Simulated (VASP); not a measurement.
# La3Si2O (Cmmm) in VASP: further runs, part 2 of 2

VASP 6.6.1. Earlier steps stand in the parts before.

### 4 Relaxation of cell and atoms, PBE

This run uses another cell than the first one, of 26.84 Å³/atom.

Input file INCAR:

```
PREC = Accurate
ENCUT = 600
EDIFF = 1E-6
ISMEAR = 0
SIGMA = 0.1
LREAL = False
LASPH = True
NELM = 60
ALGO = Normal
ISIF = 3
LWAVE = False
LCHARG = False
GGA = PE
IBRION = 2
NSW = 90
EDIFFG = -0.04
```

Input file KPOINTS:

```
Automatic mesh
0
Gamma
  4 4 4
```

Input file POSCAR:

```
La3Si2O
1.0
    3.4356848000     -4.8780086700      0.0000000000
    3.4356848000      4.8780086700      0.0000000000
    0.0000000000      0.0000000000      4.8044212700
La Si O
3 2 1
Direct
    0.0000000000      0.5000000000      0.0000000000
    0.5000000000      0.0000000000      0.0000000000
    0.5000000000      0.5000000000      0.0000000000
    0.7712802300      0.7712802300      0.5000000000
    0.2287197700      0.2287197700      0.5000000000
    0.5000000000      0.5000000000      0.5000000000
```

The run is started by

```
$ cat potpaw_PBE.64/La/POTCAR potpaw_PBE.64/Si/POTCAR potpaw_PBE.64/O/POTCAR > POTCAR
$ mpirun -np 1 vasp_std > vasp.out
```

Wall time 23 min (1 thread of Intel Xeon 6975P-C (Granite Rapids), shared host); peak memory 0.41 GiB.

The run converged. Its results:

| Quantity | Value |
| --- | --- |
| Free energy | -32.7173 eV |
| Relaxed volume | 34.92 Å³/atom |
| Relaxed cell | a = 6.821 Å, b = 6.821 Å, c = 4.555 Å, α = 90.00°, β = 90.00°, γ = 81.34° |
| Space group after relaxing (to 0.1 Å) | Cmmm (No. 65) |
| Energy gained by relaxing | 263.2 meV/atom |
| Ionic steps | 24 |
| Pressure after relaxing | -0.1 GPa |
| Largest force after relaxing | 0.021 eV/Å |
| Band gap on the k mesh | zero (an odd number of electrons rules out a gap without spin polarisation) |

Forces on the atoms (eV/Å):
```
La   0.000  0.000  0.000
La   0.000  0.000  0.000
La   0.000  0.000  0.000
Si  -0.021  0.000  0.000
Si   0.021  0.000  0.000
O    0.000  0.000  0.000
```

Stress tensor (GPa, compression positive):
```
-0.05  0.00  0.00
 0.00 -0.17  0.00
 0.00  0.00 -0.12
```

The path:
```tsv
step	energy change (eV)	largest force (eV/Å)	pressure (GPa)	volume (Å³)
1	0.0000	0.1895	2.69	161.04
2	-0.2823	0.4977	0.59	171.66
3	-0.5016	0.6613	-2.26	191.22
4	-0.6855	0.3866	-1.13	191.69
5	-0.7300	0.1901	-0.17	191.79
6	-0.8207	0.1810	0.12	191.34
7	-1.0305	0.1740	1.21	189.24
8	-0.9736	0.2400	5.03	181.86
9	-1.1092	0.1989	2.75	186.33
10	-1.1883	0.3473	1.70	190.20
11	-1.2314	0.6089	-0.28	198.54
12	-1.2368	0.5527	0.20	196.52
13	-1.2548	0.5529	0.05	197.87
14	-1.3003	0.5479	-0.30	201.92
15	-1.3496	0.5064	-0.94	210.08
16	-1.3818	0.4403	-0.48	208.88
17	-1.4206	0.2419	0.80	205.85
18	-1.4420	0.2240	0.78	205.94
19	-1.4966	0.1557	0.72	206.19
20	-1.5597	0.0002	0.68	206.60
21	-1.5064	0.6322	1.31	207.09
22	-1.5696	0.0754	0.71	206.75
23	-1.5707	0.1121	0.74	206.81
24	-1.5794	0.0214	-0.12	209.53
```

Final structure:
```
La Si O
1.0
     5.17355   -4.44542    0.00000
     5.17355    4.44542    0.00000
     0.00000    0.00000    4.55537
La Si O
3 2 1
Direct
  0.00000 0.50000 0.00000
  0.50000 0.00000 0.00000
  0.50000 0.50000 0.00000
  0.69644 0.69644 0.50000
  0.30356 0.30356 0.50000
  0.50000 0.50000 0.50000
```

Levels at points of the mesh, in eV from the Fermi level:
```csv
k point,band 19,band 20,band 21,band 22,band 23,band 24,band 25,band 26,band 27,band 28
"(0.00, 0.00, 0.00)",-2.28,-2.26,-1.27,-0.88,-0.22,-0.21,0.08,0.64,0.72,1.36
"(0.50, 0.00, 0.00)",-1.87,-1.42,-0.72,-0.64,-0.63,-0.20,0.05,0.71,1.04,1.09
"(0.50, 0.50, 0.00)",-1.59,-1.31,-1.22,-0.41,-0.01,0.17,0.45,0.62,1.02,1.20
"(0.00, 0.00, 0.50)",-2.92,-0.71,-0.58,-0.44,-0.43,-0.21,0.35,0.64,0.81,0.86
"(0.50, 0.00, 0.50)",-2.22,-1.23,-0.86,-0.35,-0.29,0.12,0.61,0.75,0.93,1.33
"(0.50, 0.50, 0.50)",-1.91,-1.23,-1.15,-0.64,0.10,0.76,0.93,1.16,1.29,1.45
```

Caveat: the volume moved by over 15 % at a fixed basis, so the end points are rough; spin-orbit coupling is left out, which moves the levels of the heavy elements; an odd number of electrons without spin polarisation forces a metal; a magnetic or distorted state may lie lower.

### 5 Single point, PBE

This run uses another cell than the first one, of 39.59 Å³/atom.

Input file INCAR:

```
SYSTEM = La3Si2O
ALGO = Normal
EDIFF = 1E-6
ENCUT = 520
GGA = PE
ISIF = 2
ISMEAR = 0
LASPH = .TRUE.
LCHARG = .FALSE.
LREAL = .FALSE.
LWAVE = .FALSE.
NBANDS = 32
NELM = 100
PREC = Accurate
SIGMA = 0.1
```

Input file KPOINTS:

```
k-points
0
G
  6 6 8
  0 0 0
```

Input file POSCAR:

```
La3Si2O
1.0
    3.7183845758     -7.3248638817      0.0000000000
    3.7183845758      7.3248638817      0.0000000000
    0.0000000000      0.0000000000      4.3608489817
La Si O
3 2 1
Direct
    0.0000000000      0.5000000000      0.0000000000
    0.5000000000      0.0000000000      0.0000000000
    0.5000000000      0.5000000000      0.0000000000
    0.6652028812      0.3347971188      0.5000000000
    0.3347971188      0.6652028812      0.5000000000
    0.5000000000      0.5000000000      0.5000000000
```

Potentials or basis: VASP PAW PBE potentials, release 64 (La, Si, O).

The run is started by

```
$ cat potpaw_PBE.64/La/POTCAR potpaw_PBE.64/Si/POTCAR potpaw_PBE.64/O/POTCAR > POTCAR
$ mpirun -np 1 vasp_std > vasp.out
```

OUTCAR:

```text
SYSTEM = La3Si2O
   EDIFF = 1E-6
   ENCUT = 520
   GGA = PE
   ISIF = 2
   ISMEAR = 0
   LASPH = .TRUE.
   LREAL = .FALSE.
   NELM = 100
   PREC = Accurate

 ion  position               nearest neighbor table
   1  0.000  0.500  0.000-   4 3.12   5 3.12   4 3.12   5 3.12
   2  0.500  0.000  0.000-   4 3.12   5 3.12   4 3.12   5 3.12
   3  0.500  0.500  0.000-   6 2.18   6 2.18   4 3.26   4 3.26   5 3.26   5 3.26
   4  0.665  0.335  0.500-   6 2.42   2 3.12   1 3.12   1 3.12   2 3.12   3 3.26   3 3.26
   5  0.335  0.665  0.500-   6 2.42   2 3.12   1 3.12   1 3.12   2 3.12   3 3.26   3 3.26
   6  0.500  0.500  0.500-   3 2.18   3 2.18   5 2.42   4 2.42

  LATTYP: Found a base centered orthorhombic cell.
 ALAT       =     7.4367691516
 B/A-ratio  =     1.9699048693
 C/A-ratio  =     0.5863902580

  Lattice vectors:

 A1 = (   3.7183845758,  -7.3248638817,   0.0000000000)
 A2 = (   3.7183845758,   7.3248638817,   0.0000000000)
 A3 = (   0.0000000000,   0.0000000000,   4.3608489817)

Analysis of symmetry for initial positions (statically):
=====================================================================
 Subroutine PRICEL returns:
 Original cell was already a primitive cell.

 Routine SETGRP: Setting up the symmetry group for a
 base centered orthorhombic supercell.

 Subroutine GETGRP returns: Found  8 space group operations
 (whereof  8 operations were pure point group operations)
 out of a pool of  8 trial point group operations.

The static configuration has the point symmetry D_2h.

Analysis of symmetry for dynamics (positions and initial velocities):
=====================================================================
 Subroutine PRICEL returns:
 Original cell was already a primitive cell.

 Routine SETGRP: Setting up the symmetry group for a
 base centered orthorhombic supercell.

 Subroutine GETGRP returns: Found  8 space group operations
 (whereof  8 operations were pure point group operations)
 out of a pool of  8 trial point group operations.

The dynamic configuration has the point symmetry D_2h.

 Subroutine INISYM returns: Found  8 space group operations
 (whereof  8 operations are pure point group operations),
 and found     1 'primitive' translations

----------------------------------------------------------------------------------------

                                     Primitive cell

  volume of cell :     237.5499

  direct lattice vectors                    reciprocal lattice vectors
     3.718384576 -7.324863882  0.000000000     0.134466995 -0.068260654  0.000000000
     3.718384576  7.324863882  0.000000000     0.134466995  0.068260654  0.000000000
     0.000000000  0.000000000  4.360848982     0.000000000  0.000000000  0.229313146

  length of vectors
     8.214622008  8.214622008  4.360848982     0.150800828  0.150800828  0.229313146

  position of ions in fractional coordinates (direct lattice)
     1.000000000  0.500000000  0.000000000
     0.500000000  1.000000000  0.000000000
     0.500000000  0.500000000  0.000000000
     0.665202881  0.334797119  0.500000000
     0.334797119  0.665202881  0.500000000
     0.500000000  0.500000000  0.500000000

  ion indices of the primitive-cell ions
   primitive index   ion index
                 1           1
                 2           2
                 3           3
                 4           4
                 5           5
[... 33 lines left out ...]
  0.500000  0.000000  0.000000      2.000000
  0.166667  0.166667  0.000000      2.000000
  0.333333  0.166667  0.000000      4.000000
[... 16 lines left out ...]
  0.333333  0.333333  0.125000      4.000000
  0.500000  0.333333  0.125000      8.000000
 [... further k-points ...]
   k-points           NKPTS =     65   k-points in BZ     NKDIM =     65   number of bands    NBANDS=     32
   number of dos      NEDOS =    301   number of ions     NIONS =      6
   total plane-waves  NPLWV = 131072
   dimension x,y,z NGX =    64 NGY =   64 NGZ =   32
   dimension x,y,z NGXF=   128 NGYF=  128 NGZF=   64
   ions per type =               3   2   1
   NGX,Y,Z   is equivalent  to a cutoff of  12.95, 12.95, 12.20 a.u.
   NGXF,Y,Z  is equivalent  to a cutoff of  25.90, 25.90, 24.40 a.u.
 SYSTEM =  La3Si2O
   PREC   = accura    normal or accurate (medium, high low for compatibility)
   ISTART =      0    job   : 0-new  1-cont  2-samecut
   ICHARG =      2    charge: 1-file 2-atom 10-const
   ISPIN  =      1    spin polarized calculation?
   LNONCOLLINEAR =      F non collinear calculations
   LSORBIT =      F    spin-orbit coupling
   LASPH  =      T    aspherical Exc in radial PAW
   ENCUT  =  520.0 eV  38.22 Ry    6.18 a.u.  15.27 15.27  8.11*2*pi/ulx,y,z
   NELM   =    100;   NELMIN=  2; NELMDL= -5     # of ELM steps
   EDIFF  = 0.1E-05   stopping-criterion for ELM
   LREAL  =      F    real-space projection
   EDIFFG = 0.1E-04   stopping-criterion for IOM
   NSW    =      0    number of steps for IOM
   IBRION =     -1    ionic relax: 0-MD 1-quasi-New 2-CG
   NFREE  =      0    steps in history (QN), initial steepest desc. (CG)
   ISIF   =      2    stress and relaxation
   ISYM   =      2    0-nonsym 1-usesym 2-fastsym
   POTIM  = 0.5000    time-step for ionic-motion
   TEBEG  =    0.0;   TEEND  =   0.0 temperature during run
   PSTRESS=    0.0 pullay stress
   NELECT =      47.0000    total number of electrons
   NUPDOWN=      -1.0000    fix difference up-down
   EMIN   =  10.00;   EMAX   =-10.00  energy-range for DOS
   EFERMI =   0.00;   METHOD = LEGACY
   ISMEAR =     0;   SIGMA  =   0.10  broadening in eV -4-tet -1-fermi 0-gaus
   EFERMI_NEDOS =   21; number of points for ismear=-14 and -15
   IALGO  =     38    algorithm
   IMIX   =      4    mixing-type and parameters
     AMIX     =   0.40;   BMIX     =  1.00
     AMIX_MAG =   1.60;   BMIX_MAG =  1.00
  volume/ion in A,a.u.               =      39.59       267.18
  Fermi-wavevector in a.u.,A,eV,Ry     =   0.953943  1.802691 12.381403  0.910007
  Thomas-Fermi vector in A             =   2.082644
   LORBIT       =      0    0 simple, 1 ext, 2 COOP (PROOUT), +10 PAW based schemes
   GGA     = PE    functional components
   LHFCALC =     F    Hartree Fock is set to
   AEXX    =    0.0000 exact exchange contribution
   IVDW    =     0    specifies the selected vdW correction
   LEPSILON=     F    determine dielectric tensor
   LRPA    =     F    only Hartree local field effects (RPA)
 non-spin polarized calculation
 Gauss-broadening in eV      SIGMA  =   0.10
  energy-cutoff  :      520.00
  volume of cell :      237.55
 maximum number of plane-waves:      6448
 NGX is ok and might be reduce to    64

 number of electron      46.9999997 magnetization

 Free energy of the ion-electron system (eV)
  ---------------------------------------------------
  ext. energy  EPLUGINS =         0.00000000
  ---------------------------------------------------
  free energy    TOTEN  =       -33.67904785 eV

  energy without entropy =      -33.65695536  energy(sigma->0) =      -33.66800161

 E-fermi :   3.7787     XC(G=0):  -7.5353

 val. band max:        3.7595101154   @ k =   0.0000   0.0000   0.2500
 cond. band min:       3.7795076298   @ k =   0.1667   0.0000   0.5000
 fundamental gap:      0.0199975144
 Fermi energy:         3.7787101170

 k-point     1 :       0.0000    0.0000    0.0000
  band No.  band energies     occupation
      1     -29.1718      2.00000
      2     -29.0998      2.00000
      3     -28.6346      2.00000
      4     -14.7371      2.00000
      5     -13.3227      2.00000
      6     -13.0737      2.00000
[... 829 lines left out ...]
     31       5.3860      0.00000
     32       5.4309      0.00000

 [... further k-points ...]

------------------------ aborting loop because EDIFF is reached ----------------------------------------

  FORCE on cell =-STRESS in cart. coord.  units (eV):
  Direction    XX          YY          ZZ          XY          YZ          ZX
  --------------------------------------------------------------------------------------
  -------------------------------------------------------------------------------------
  Total       -0.0050445     -0.0447908     -0.1502794      0.0000000      0.0000000      0.0000000
  in kB       -0.0340233     -0.3020958     -1.0135733      0.0000000      0.0000000      0.0000000
  external PRESSURE =      -0.4498975 kB  Pullay stress =       0.0000000 kB

 VOLUME and BASIS-vectors are now :
 -----------------------------------------------------------------------------
  energy-cutoff  :      520.00
  volume of cell :      237.55
      direct lattice vectors                 reciprocal lattice vectors
     3.718384576 -7.324863882  0.000000000     0.134466995 -0.068260654  0.000000000
     3.718384576  7.324863882  0.000000000     0.134466995  0.068260654  0.000000000
     0.000000000  0.000000000  4.360848982     0.000000000  0.000000000  0.229313146

 POSITION                                       TOTAL-FORCE (eV/Angst)
 -----------------------------------------------------------------------------------
      1.85919      3.66243      0.00000        -0.000000      0.000000     -0.000000
      1.85919     -3.66243      0.00000        -0.000000      0.000000     -0.000000
      3.71838      0.00000      0.00000         0.000000      0.000000     -0.000000
      3.71838     -2.42018      2.18042        -0.000000     -0.004248      0.000000
      3.71838      2.42018      2.18042        -0.000000      0.004248     -0.000000
      3.71838      0.00000      2.18042        -0.000000      0.000000     -0.000000
 -----------------------------------------------------------------------------------
    total drift:                               -0.000000      0.000000      0.000000

  FREE ENERGIE OF THE ION-ELECTRON SYSTEM (eV)
  ---------------------------------------------------
  free  energy   TOTEN  =       -33.6790478514 eV

  energy  without entropy=      -33.6569553588  energy(sigma->0) =      -33.66800161
```

It took 6.9 min on 1 thread of Intel Xeon 6975P-C (Granite Rapids), shared host; peak memory 0.68 GiB.

Results:

* Free energy: -33.6790 eV
* Pressure: 0.0 GPa
* Largest force: 0.004 eV/Å
* Band gap on the k mesh: zero (an odd number of electrons rules out a gap without spin polarisation)

Forces in eV/Å, atoms in the order of the input:
```
La   0.000  0.000  0.000
La   0.000  0.000  0.000
La   0.000  0.000  0.000
Si   0.000 -0.004  0.000
Si   0.000  0.004  0.000
O    0.000  0.000  0.000
```

Caveat: spin-orbit coupling is left out, which moves the levels of the heavy elements; an odd number of electrons without spin polarisation forces a metal; a magnetic or distorted state may lie lower.

### 6 The runs side by side

```csv
task,cell,k mesh,cutoff (eV),gap on the mesh (eV),pressure (GPa),largest force (eV/Å)
single point,"a = 8.086, b = 8.086, c = 4.385 Å, angles 90.0, 90.0, 55.0°, 6 atoms, atomic positions A",4 × 4 × 4,520,none,0.0,0.01
single point,"a = 5.966, b = 5.966, c = 4.804 Å, angles 90.0, 90.0, 109.7°, 6 atoms, atomic positions B",4 × 4 × 4,520,none,2.7,0.19
relaxation of cell and atoms,"relaxed from a = 5.966, b = 5.966, c = 4.804 Å, angles 90.0, 90.0, 109.7°, 6 atoms, atomic positions B",4 × 4 × 4,600,none,-0.1,0.02
single point,"a = 8.215, b = 8.215, c = 4.361 Å, angles 90.0, 90.0, 126.2°, 6 atoms, atomic positions C",6 × 6 × 8,520,none,0.0,-
```

Alike in all rows: level PBE; potentials or basis VASP PAW PBE potentials, release 64 (La, Si, O); no spin polarisation; smearing gaussian 0.1 eV.

Caveats: spin-orbit coupling is left out, which moves the levels of the heavy elements; an odd number of electrons without spin polarisation forces a metal; a magnetic or distorted state may lie lower; the stress differs along the axes, from -1 to 6 GPa (at least some runs); the volume moved by over 15 % at a fixed basis, so the end points are rough (at least some runs).

Absolute energies hang on the potentials; compare differences alone.

The gap in the log of VASP goes by the Fermi energy; the results here count the filled bands.